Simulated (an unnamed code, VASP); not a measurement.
## PtSO: VASP beside the unnamed code

```
CELL_PARAMETERS angstrom
3.44320 0.00000 0.00000
-1.72160 2.98190 0.00000
0.00000 0.00000 29.10783
ATOMIC_POSITIONS crystal
Pt 0.00000 0.00000 0.31182
O 0.33333 0.66667 0.34306
S 0.66667 0.33333 0.27271
```

Change from the starting cell: hydrostatic strain +3.0%.

Alike in both runs: task single point; functional PBE; k mesh 12 × 12 × 1; occupations fermi-dirac, width 0.02 eV; no spin polarisation.

```csv
,VASP,unnamed code
version,VASP 6.6.1,unnamed code
potentials or method,"VASP PAW PBE potentials, release 64 (Pt, O, S)","plane waves, PAW"
plane-wave cutoff (eV),520,420
valence electrons in the cell,22,30
```

```csv
,VASP,unnamed code,unnamed code less VASP
gap on the k mesh at the Fermi level (eV),1.32,1.33,+0.016
rms of the force components (eV/Å),0.108,0.108,-0.0003
```

Atom by atom the forces differ by 0.014 eV/Å (rms over components). With one functional, cell and mesh, what is left measures potentials, basis and numerics. VASP's potentials hold 22 valence electrons a cell and the unnamed code's 30, so a difference there can come from the potentials and not from the codes.

Spin-orbit coupling is off throughout.

Cost of the runs:

|  | VASP | unnamed code |
| --- | --- | --- |
| wall time | not given | 3.4 s |
| run on | 1 core | 4 threads |
| processor | Intel Xeon 6975P-C (Granite Rapids) | Arm Neoverse V2 |
| launch command | `mpirun -np 1 vasp_std > vasp.out` | `dft run input.yaml --threads 4 --pin off --max-ram 5529MiB --backend cpu --events-out ev --progress --plain --runs-dir out` |

Each time is that of a single run on a shared host, so it is rough. A time includes anything else that the run computed. The unnamed code was a development build.
